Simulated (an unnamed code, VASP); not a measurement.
# AgBr in VASP and in the unnamed code

The input INCAR:

```
PREC = Accurate
ENCUT = 400
EDIFF = 1E-8
ISMEAR = -1
SIGMA = 0.02
LREAL = F
LASPH = T
NELM = 120
ALGO = Normal
ISIF = 2
LWAVE = F
LCHARG = F
GGA = PS
LEFG = T
NBANDS = 16
GGA_COMPAT = F
```

Contents of KPOINTS:

```
Automatic mesh
0
Gamma
  7 7 7
```

Contents of POSCAR:

```
AgBr
1.0
    0.0000000000      2.9437710000      2.8860500000
    2.9437710000      0.0000000000      2.8860500000
    2.9437710000      2.9437710000      0.0000000000
Ag Br
1 1
Direct
    0.5000000000      0.5000000000      0.5000000000
    0.0000000000      0.0000000000      0.0000000000
```

Input for the unnamed code:

```yaml
crystal:
  lattice:
    - [0.0, 2.943771, 2.88605]
    - [2.943771, 0.0, 2.88605]
    - [2.943771, 2.943771, 0.0]
  atoms:
    - { symbol: Ag, position: [0.5, 0.5, 0.5] }
    - { symbol: Br, position: [0.0, 0.0, 0.0] }
kpoints:
  mp_grid: { grid: [7, 7, 7] }
scf:
  occupations: { method: fermi_dirac, width: 0.02 }
hamiltonian:
  xc: pbesol
  pseudopotentials: { kind: all_electron, datasets: crystal }
output:
  forces: true
  stress: true
  eigenvalues: true
  efg: { contact_densities: true }
```

Change from the starting cell: equal xx and yy strain of +2 %, crystal datasets.

Alike in both runs: task electric field gradients; functional PBEsol; k mesh 7 × 7 × 7; occupations fermi-dirac, width 0.02 eV; no spin polarisation.

|  | VASP | unnamed code |
| --- | --- | --- |
| version | VASP 6.6.1 | unnamed code |
| potentials or method | VASP PAW PBE potentials, release 64 (Ag, Br), cutoff 400 eV | all-electron PAW with datasets made for the crystal, scalar-relativistic |

```tsv
	VASP	unnamed code	unnamed code less VASP
pressure (GPa)	-3.9	-3.7	+0.21
traceless stress, the component that is largest in VASP (GPa)	0.14	0.14	+0.005
size of Vzz on the site where it differs most (V/Å²)	10.1	8.1	-2.03
```

VASP's potentials were made for PBE, not for PBEsol. The unnamed code ran all-electron here, and VASP with PAW potentials.

Cost of the runs:

|  | VASP | unnamed code |
| --- | --- | --- |
| wall time | not given | 4.3 s |
| run on | 1 core | 1 thread |
| processor | Intel Xeon 8259CL | Arm Neoverse V2 |
| launch command | `mpirun -np 1 vasp_std > vasp.out` | `dft run input.yaml --threads 1 --pin off --max-ram 3072MiB --backend cpu --events-out ev --progress --plain --runs-dir out` |

Each time is that of a single run on a host shared with other jobs, which can slow it. A time includes anything else that the run computed. The unnamed code was a development build.
